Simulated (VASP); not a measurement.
# TiTe (P6_3/mmc) in VASP: single point with r2SCAN

Aim: the single point of TiTe with r2SCAN.

Program: VASP 6.6.1. These are calculated values, not measurements. Logs are shortened: lines on timing, memory, paths and dates and some standing lists are left out, and cuts for length are marked.

### Step 1. The cell of the first run

The structure is hexagonal, space group P6_3/mmc (No. 194). The conventional cell has a = 3.842 Å, b = 3.842 Å, c = 6.403 Å, α = 90.00°, β = 90.00°, γ = 120.00°. Within 3.6 Å of Ti (site symmetry -3m) lie 6 Te at 2.74 Å and 2 Ti at 3.20 Å. Within 3.6 Å of Te (site symmetry -6m2) lie 6 Ti at 2.74 Å.

### Step 2. Single point, r2SCAN

POSCAR reads:

```
TiTe
1.0
    3.8420000000      0.0000000000      0.0000000000
   -1.9210000000      3.3272696013      0.0000000000
    0.0000000000      0.0000000000      6.4030000000
Ti Te
2 2
Direct
    0.0000000000      0.0000000000      0.0000000000
    0.0000000000      0.0000000000      0.5000000000
    0.3333333333      0.6666666667      0.2500000000
    0.6666666667      0.3333333333      0.7500000000
```

INCAR.step1 reads:

```
SYSTEM = TiTe
PREC = Accurate
ENCUT = 550
ISMEAR = 0
SIGMA = 0.1
LREAL = .False.
LASPH = .True.
NELM = 120
NBANDS = 26
GGA = PE
ALGO = Normal
EDIFF = 1E-5
LWAVE = .True.
LCHARG = .False.
GGA_COMPAT = .False.
```

INCAR.step2 reads:

```
SYSTEM = TiTe
PREC = Accurate
ENCUT = 550
EDIFF = 1E-6
ISMEAR = 0
SIGMA = 0.1
LREAL = .False.
LASPH = .True.
NELM = 120
ALGO = Normal
ISIF = 2
LWAVE = .False.
LCHARG = .False.
METAGGA = R2SCAN
LMIXTAU = .True.
NBANDS = 26
ISTART = 1
GGA_COMPAT = .False.
```

KPOINTS reads:

```
regular mesh
0
Gamma
  6 6 4
  0 0 0
```

Potentials or basis: VASP PAW PBE potentials, release 64 (Ti_sv, Te).

Command:

```
cat potpaw_PBE.64/Ti_sv/POTCAR potpaw_PBE.64/Te/POTCAR > POTCAR
cp INCAR.step1 INCAR
mpirun -np 1 vasp_std > vasp.out
cp INCAR.step2 INCAR
mpirun -np 1 vasp_std > vasp.out
```

OUTCAR:

```text
SYSTEM = TiTe
   PREC = Accurate
   ENCUT = 550
   EDIFF = 1E-6
   ISMEAR = 0
   LREAL = .False.
   LASPH = .True.
   NELM = 120
   ISIF = 2
   METAGGA = R2SCAN
   ISTART = 1

 ion  position               nearest neighbor table
   1  0.000  0.000  0.000-   3 2.74   4 2.74   3 2.74   4 2.74   4 2.74   3 2.74
   2  0.000  0.000  0.500-   3 2.74   4 2.74   3 2.74   4 2.74   4 2.74   3 2.74
   3  0.333  0.667  0.250-   1 2.74   2 2.74   1 2.74   2 2.74   1 2.74   2 2.74
   4  0.667  0.333  0.750-   1 2.74   2 2.74   1 2.74   2 2.74   1 2.74   2 2.74

  LATTYP: Found a hexagonal cell.
 ALAT       =     3.8420000000
 C/A-ratio  =     1.6665799063

  Lattice vectors:

 A1 = (   3.8420000000,   0.0000000000,   0.0000000000)
 A2 = (  -1.9210000000,   3.3272696013,   0.0000000000)
 A3 = (   0.0000000000,   0.0000000000,   6.4030000000)

Analysis of symmetry for initial positions (statically):
=====================================================================
 Subroutine PRICEL returns:
 Original cell was already a primitive cell.

 Routine SETGRP: Setting up the symmetry group for a
 hexagonal supercell.

 Subroutine GETGRP returns: Found 24 space group operations
 (whereof 12 operations were pure point group operations)
 out of a pool of 24 trial point group operations.

The static configuration has the point symmetry D_3d.
 The point group associated with its full space group is D_6h.

Analysis of symmetry for dynamics (positions and initial velocities):
=====================================================================
 Subroutine PRICEL returns:
 Original cell was already a primitive cell.

 Routine SETGRP: Setting up the symmetry group for a
 hexagonal supercell.

 Subroutine GETGRP returns: Found 24 space group operations
 (whereof 12 operations were pure point group operations)
 out of a pool of 24 trial point group operations.

The dynamic configuration has the point symmetry D_3d.
 The point group associated with its full space group is D_6h.

 Subroutine INISYM returns: Found 24 space group operations
 (whereof 12 operations are pure point group operations),
 and found     1 'primitive' translations

----------------------------------------------------------------------------------------

                                     Primitive cell

  volume of cell :      81.8519

[... 87 lines left out ...]
   NELM   =    120;   NELMIN=  2; NELMDL=  0     # of ELM steps
   EDIFF  = 0.1E-05   stopping-criterion for ELM
   LREAL  =      F    real-space projection
   EDIFFG = 0.1E-04   stopping-criterion for IOM
   NSW    =      0    number of steps for IOM
   IBRION =     -1    ionic relax: 0-MD 1-quasi-New 2-CG
   NFREE  =      0    steps in history (QN), initial steepest desc. (CG)
   ISIF   =      2    stress and relaxation
   ISYM   =      2    0-nonsym 1-usesym 2-fastsym
   POTIM  = 0.5000    time-step for ionic-motion
   TEBEG  =    0.0;   TEEND  =   0.0 temperature during run
   PSTRESS=    0.0 pullay stress
   NELECT =      36.0000    total number of electrons
   NUPDOWN=      -1.0000    fix difference up-down
   EMIN   =  10.00;   EMAX   =-10.00  energy-range for DOS
   EFERMI =   0.00;   METHOD = LEGACY
   ISMEAR =     0;   SIGMA  =   0.10  broadening in eV -4-tet -1-fermi 0-gaus
   EFERMI_NEDOS =   21; number of points for ismear=-14 and -15
   IALGO  =     38    algorithm
   IMIX   =      4    mixing-type and parameters
     AMIX     =   0.40;   BMIX     =  1.00
     AMIX_MAG =   1.60;   BMIX_MAG =  1.00
  volume/ion in A,a.u.               =      20.46       138.09
  Fermi-wavevector in a.u.,A,eV,Ry     =   1.244991  2.352691 21.089049  1.550001
  Thomas-Fermi vector in A             =   2.379233
   LORBIT       =      0    0 simple, 1 ext, 2 COOP (PROOUT), +10 PAW based schemes
   METAGGA = R2SCAN    functional components
   LHFCALC =     F    Hartree Fock is set to
   AEXX    =    0.0000 exact exchange contribution
   IVDW    =     0    specifies the selected vdW correction
   LEPSILON=     F    determine dielectric tensor
   LRPA    =     F    only Hartree local field effects (RPA)
 non-spin polarized calculation
 Gauss-broadening in eV      SIGMA  =   0.10
  energy-cutoff  :      550.00
  volume of cell :       81.85
 maximum number of plane-waves:      2424
 NGX is ok and might be reduce to    30

 number of electron      35.9999995 magnetization

 Free energy of the ion-electron system (eV)
  ---------------------------------------------------
  ext. energy  EPLUGINS =         0.00000000
  ---------------------------------------------------
  free energy    TOTEN  =       -79.20019849 eV

  energy without entropy =      -79.17401093  energy(sigma->0) =      -79.18710471

 E-fermi :  10.3674     XC(G=0): -11.6621

 val. band max:       10.3671169305   @ k =   0.1667   0.1667   0.5000
 cond. band min:      10.3758879173   @ k =   0.1667  -0.0000   0.5000
 fundamental gap:      0.0087709867
 Fermi energy:        10.3673795077

 k-point     1 :       0.0000    0.0000    0.0000
  band No.  band energies     occupation
      1     -49.4224      2.00000
      2     -49.4075      2.00000
      3     -24.7342      2.00000
      4     -24.7342      2.00000
      5     -24.7221      2.00000
      6     -24.7151      2.00000
[... 598 lines left out ...]
     25      14.1121      0.00000
     26      14.1121      0.00000

------------------------ aborting loop because EDIFF is reached ----------------------------------------

  FORCE on cell =-STRESS in cart. coord.  units (eV):
  Direction    XX          YY          ZZ          XY          YZ          ZX
  --------------------------------------------------------------------------------------
  -------------------------------------------------------------------------------------
  Total        3.1353626      3.1353626      5.7945651     -0.0000000      0.0000000      0.0000000
  in kB       61.3718909     61.3718909    113.4233771     -0.0000000      0.0000000      0.0000000
  external PRESSURE =      78.7223863 kB  Pullay stress =       0.0000000 kB

 VOLUME and BASIS-vectors are now :
 -----------------------------------------------------------------------------
  energy-cutoff  :      550.00
  volume of cell :       81.85
      direct lattice vectors                 reciprocal lattice vectors
     3.842000000  0.000000000  0.000000000     0.260281104  0.150273365  0.000000000
    -1.921000000  3.327269601  0.000000000     0.000000000  0.300546730  0.000000000
     0.000000000  0.000000000  6.403000000     0.000000000  0.000000000  0.156176792

 POSITION                                       TOTAL-FORCE (eV/Angst)
 -----------------------------------------------------------------------------------
      0.00000      0.00000      0.00000        -0.000000      0.000000      0.000000
      0.00000      0.00000      3.20150         0.000000      0.000000      0.000000
     -0.00000      2.21818      1.60075        -0.000000     -0.000000     -0.000000
      1.92100      1.10909      4.80225         0.000000      0.000000      0.000000
 -----------------------------------------------------------------------------------
    total drift:                                0.000000      0.000000      0.000000

  FREE ENERGIE OF THE ION-ELECTRON SYSTEM (eV)
  ---------------------------------------------------
  free  energy   TOTEN  =       -79.2001984923 eV

  energy  without entropy=      -79.1740109330  energy(sigma->0) =      -79.18710471
```

Run time: 3.3 min. Hardware: 1 thread of Intel Xeon 8481C, shared host; peak memory 0.23 GiB.

Results:

| Property | Result |
| --- | --- |
| Free energy | -79.2002 eV |
| Pressure | 7.9 GPa |
| Band gap on the k mesh | zero (bands 18 and 19 overlap by 1.05 eV) |

Stress tensor (GPa, compression positive):
```
 6.14  0.00  0.00
 0.00  6.14  0.00
 0.00  0.00 11.34
```

Levels at points of the mesh, in eV from the Fermi level:
| k point | band 16 | band 17 | band 18 | band 19 | band 20 | band 21 |
| --- | --- | --- | --- | --- | --- | --- |
| (0.00, 0.00, 0.00) | -1.12 | -1.12 | -0.61 | -0.61 | -0.44 | -0.44 |
| (0.50, 0.00, 0.00) | -3.39 | -2.00 | -0.06 | 0.58 | 0.74 | 0.90 |
| (0.00, 0.00, 0.50) | -3.18 | -0.06 | -0.06 | -0.06 | -0.06 | 0.29 |
| (0.50, 0.00, 0.50) | -3.80 | -0.97 | -0.97 | 0.89 | 0.89 | 1.15 |

Caveat: the stress differs along the axes, from 6 to 11 GPa; the PAW data sets were made with another functional, which shifts forces and pressure a little; spin-orbit coupling is left out, which moves the levels of the heavy elements.
